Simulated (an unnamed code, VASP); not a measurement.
**C in VASP and in the unnamed code**

```xyz
4
Lattice="1.2279 0.7089 7.2453 -1.2279 0.7089 7.2453 0.0000 -1.4178 7.2453" Properties=species:S:1:pos:R:3 pbc="T T T"
C     0.0000    0.0000   19.9747
C     0.0000    0.0000    5.4841
C     0.0000    0.0000   16.2517
C     0.0000    0.0000    1.7611
```

Alike in both runs: functional r2SCAN; k mesh 18 × 18 × 18; occupations gaussian, width 0.01 eV; no spin polarisation.

The unnamed code relaxed the structure, and its values are those at the end. VASP's run is a single point on that final structure, the one shown.

|  | VASP | unnamed code |
| --- | --- | --- |
| version | VASP 6.6.1 | unnamed code |
| potentials or method | VASP PAW PBE potentials, release 64 (C) | scalar-relativistic, plane waves, PAW |
| plane-wave cutoff (eV) | 520 | 500 |
| valence electrons in the cell | 16 | 16 |

The unnamed code gave:

* gap on the k mesh at the Fermi level (eV): 0.19
* least direct gap on the mesh (eV): 0.19
* pressure (GPa): 0.0

Q: Estimate VASP's values.

A: gap on the k mesh at the Fermi level (eV): 0.19; least direct gap on the mesh (eV): 0.19; pressure (GPa): 0.7.

VASP's potentials were made for PBE, not for r2SCAN.

Time and hardware:

- unnamed code: 73 s of wall time on 1 thread of an Intel Xeon Platinum 8375C (Ice Lake), started by `dft run input.yaml --threads 1 --pin off --max-ram 2560MiB --backend cpu --events-out ev --progress --plain --runs-dir out`.

Each time is that of a single run on a shared host, so it is rough. The unnamed code's time covers its whole relaxation, of 2 steps. The unnamed code was a development build. These times show the scale of the cost.
